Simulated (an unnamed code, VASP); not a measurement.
# MnSi in VASP and in the unnamed code

The input INCAR:

```
PREC = Accurate ; ENCUT = 500
EDIFF = 1E-7 ; ISMEAR = 0
SIGMA = 0.1 ; LREAL = F
LASPH = T ; NELM = 200
ALGO = Normal ; ISIF = 3
LWAVE = F ; LCHARG = F
ISPIN = 2 ; MAGMOM = 1.1 1.1 1.1 1.1 0 0 0 0
LORBIT = 11 ; LMAXMIX = 4
GGA = PE ; IBRION = 2
NSW = 100 ; EDIFFG = -0.01
GGA_COMPAT = F ; NELMIN = 4
KPAR = 4
```

File KPOINTS:

```
regular mesh
0
Gamma
  8 8 8
```

POSCAR

```
MnSi
1.0
    4.5173288437      0.0000000000      0.0000000000
    0.0000000000      4.5173288437      0.0000000000
    0.0000000000      0.0000000000      4.5173288437
Mn Si
4 4
Direct
    0.1364737994      0.1364737994      0.1364737994
    0.3635262006      0.8635262006      0.6364737994
    0.6364737994      0.3635262006      0.8635262006
    0.8635262006      0.6364737994      0.3635262006
    0.8453872676      0.8453872676      0.8453872676
    0.6546127324      0.1546127324      0.3453872676
    0.3453872676      0.6546127324      0.1546127324
    0.1546127324      0.3453872676      0.6546127324
```

Input for the unnamed code:

```yaml
crystal:
  lattice:
    - [4.5173287128, 0.0, 0.0]
    - [0.0, 4.5173287128, 0.0]
    - [0.0, 0.0, 4.5173287128]
  atoms:
    - { symbol: Mn, position: [0.1364737988, 0.1364737988, 0.1364737988], spin: 1.1 }
    - { symbol: Mn, position: [0.3635262012, 0.8635262012, 0.6364737988], spin: 1.1 }
    - { symbol: Mn, position: [0.6364737988, 0.3635262012, 0.8635262012], spin: 1.1 }
    - { symbol: Mn, position: [0.8635262012, 0.6364737988, 0.3635262012], spin: 1.1 }
    - { symbol: Si, position: [0.8453872667, 0.8453872667, 0.8453872667] }
    - { symbol: Si, position: [0.6546127333, 0.1546127333, 0.3453872667] }
    - { symbol: Si, position: [0.3453872667, 0.6546127333, 0.1546127333] }
    - { symbol: Si, position: [0.1546127333, 0.3453872667, 0.6546127333] }
basis:
  ecutwfc: 420
kpoints:
  mp_grid: { grid: [8, 8, 8] }
hamiltonian:
  xc: pbe
scf:
  occupations: { method: gaussian, width: 0.1 }
output:
  forces: true
  stress: true
  eigenvalues: true
  populations: true
magnetization:
  spin_polarized: true
relax:
  adjacent_minimum: "off"
  f_tol: 0.01
  max_steps: 80
  cell: { stress_tol: 0.05 }
```

Alike in both runs: task relaxation of cell and atoms; functional PBE; k mesh 8 × 8 × 8; occupations gaussian, width 0.1 eV; collinear spin.

|  | VASP | unnamed code |
| --- | --- | --- |
| version | VASP 6.6.1 | unnamed code |
| potentials or method | VASP PAW PBE potentials, release 64 (Mn_pv, Si) | scalar-relativistic, plane waves, PAW |
| plane-wave cutoff (eV) | 500 | 420 |
| valence electrons in the cell | 68 | 76 |

|  | VASP | unnamed code | unnamed code less VASP |
| --- | --- | --- | --- |
| gap on the k mesh at the Fermi level, each at its own relaxed structure (eV) | none | none | - |
| net moment per atom (μB) | 0.49 | 0.49 | 0.000 |
| size of the moment on the site where the two differ most (μB) | 1.04 | 0.99 | -0.050 |
| relaxed volume (Å³/atom) | 11.51 | 11.52 | +0.011 |
| relaxed length of the cell vector where the two differ most in proportion (Å) | 4.516 | 4.518 | +0.0015 |

Site moments also hang on the region over which each program counts them. A gap of «none» marks a metal or a gap that the smearing closes. VASP's potentials hold 68 valence electrons a cell and the unnamed code's 76, so a difference there can come from the potentials and not from the codes.

How long it took:

- unnamed code: 231 s of wall time on 1 thread of an AMD EPYC 7R43 (Zen 3), started by `dft run input.yaml --threads 1 --pin off --max-ram 2560MiB --backend cpu --events-out ev --progress --plain --runs-dir out`.

Each time is that of a single run on a shared host, so it is rough. The unnamed code's time covers its whole relaxation, of 3 steps. The unnamed code was a development build.
